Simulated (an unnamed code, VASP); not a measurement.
**Two plane-wave programs on TiCo**

Contents of INCAR:

```
SYSTEM = TiCo
PREC = Accurate ; ENCUT = 520
EDIFF = 1E-7 ; ISMEAR = 0
SIGMA = 0.1 ; LREAL = .FALSE.
LASPH = .TRUE. ; NELM = 150
ALGO = Normal ; ISIF = 2
LWAVE = .FALSE. ; LCHARG = .TRUE.
ISPIN = 2 ; MAGMOM = 2 -2 0 0
LORBIT = 11 ; LMAXMIX = 4
GGA = PE ; LVHAR = .TRUE.
NBANDS = 33 ; KPAR = 4
```

Contents of KPOINTS:

```
regular mesh
0
G
  14 14 7
  0 0 0
```

POSCAR

```
TiCo
1.0
    2.9629008397      0.0000000000      0.0000000000
    0.0000000000      2.9629008397      2.9886209309
    0.0000000000      0.0000000000      5.9772418618
Co Ti
2 2
Direct
    0.0000000000      1.0000000000      0.0000000000
    0.0000000000      1.0000000000      0.5000000000
    0.5000000000      0.5000000000      0.0000000000
    0.5000000000      0.5000000000      0.5000000000
```

Input for the unnamed code:

```yaml
crystal:
  lattice:
    - [2.9629008397, 0.0, 0.0]
    - [0.0, 2.9629008397, 2.9886209309]
    - [0.0, 0.0, 5.9772418618]
  atoms:
    - { symbol: Co, position: [0.0, 1.0, 0.0], spin: 2.0 }
    - { symbol: Ti, position: [0.5, 0.5, 0.0] }
    - { symbol: Co, position: [0.0, 1.0, 0.5], spin: -2.0 }
    - { symbol: Ti, position: [0.5, 0.5, 0.5] }
basis:
  ecutwfc: 420
kpoints:
  mp_grid: { grid: [14, 14, 7] }
hamiltonian:
  xc: pbe
scf:
  occupations: { method: gaussian, width: 0.1 }
  lower_state_search: "off"
output:
  forces: true
  stress: true
  eigenvalues: true
  populations: true
magnetization:
  spin_polarized: true
```

Alike in both runs: task single point; functional PBE; k mesh 14 × 14 × 7; occupations gaussian, width 0.1 eV; collinear spin.

```csv
,VASP,unnamed code
version,VASP 6.6.1,unnamed code
potentials or method,"VASP PAW PBE potentials, release 64 (Co, Ti_sv)","scalar-relativistic, plane waves, PAW"
plane-wave cutoff (eV),520,420
valence electrons in the cell,42,58
```

```tsv
	VASP	unnamed code	unnamed code less VASP
gap on the k mesh at the Fermi level (eV)	none	none	-
pressure (GPa)	0.7	1.2	+0.50
net moment per atom (μB)	0.00	0.00	0.000
size of the moment on the site where the two differ most (μB)	0.65	0.68	+0.034
```

Site moments also hang on the region over which each program counts them. A gap of «none» marks a metal or a gap that the smearing closes. VASP's potentials hold 42 valence electrons a cell and the unnamed code's 58, so a difference there can come from the potentials and not from the codes.

Run times:

- unnamed code: 46 s of wall time on 1 thread of an Intel Xeon Platinum 8488C (Sapphire Rapids), started by `dft run input.yaml --threads 1 --pin off --max-ram 2560MiB --backend cpu --events-out ev --progress --plain --runs-dir out`.

Each time is that of a single run on a host shared with other jobs, which can slow it. A time includes anything else that the run computed. The unnamed code was a development build. These times show the scale of the cost.
